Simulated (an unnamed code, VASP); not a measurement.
# Two plane-wave programs on MgS

```
CELL_PARAMETERS angstrom
0.00000 2.82490 2.75506
2.82490 0.00000 2.75506
2.82490 2.82490 0.00000
ATOMIC_POSITIONS crystal
Mg 0.00000 0.00000 0.00000
S 0.25000 0.25000 0.25000
```

Change from the starting cell: strained cell.

Alike in both runs: functional LDA; k mesh 6 × 6 × 6; occupations gaussian, width 0.02 eV; no spin polarisation.

The unnamed code relaxed the structure, and its values are those at the end. VASP's run is a single point on that final structure, the one shown.

|  | VASP | unnamed code |
| --- | --- | --- |
| version | VASP 6.6.1 | unnamed code |
| potentials or method | VASP PAW LDA potentials, release 64 (Mg, S), cutoff 600 eV | scalar-relativistic, plane waves, PAW |
| valence electrons in the cell | 8 | 16 |

The unnamed code gave:

- gap on the k mesh at the Fermi level (eV): 3.30
- least direct gap on the mesh (eV): 3.30
- pressure (GPa): -0.3

Question: Which values does VASP return?

Answer: gap on the k mesh at the Fermi level (eV): 3.31; least direct gap on the mesh (eV): 3.31; pressure (GPa): -0.6.

LDA's correlation is that of Perdew and Zunger in VASP and of Perdew and Wang (1992) in the unnamed code. VASP's potentials hold 8 valence electrons a cell and the unnamed code's 16, so a difference there can come from the potentials and not from the codes. The unnamed code's warnings: stress scf threshold loose.

Cost of the runs:

|  | unnamed code | VASP |
| --- | --- | --- |
| wall time | 0.82 s | not given |
| run on | 4 threads | 1 core |
| processor | Arm Neoverse V1 | Intel Xeon 8259CL |
| launch command | `dft run input.yaml --threads 4 --pin off --max-ram 10240MiB --backend cpu --events-out ev --progress --plain --runs-dir out` | `mpirun -np 1 vasp_std > vasp.out` |

Each time is that of a single run on a shared host, so it is rough. The unnamed code's time covers its whole relaxation. The unnamed code was a development build.
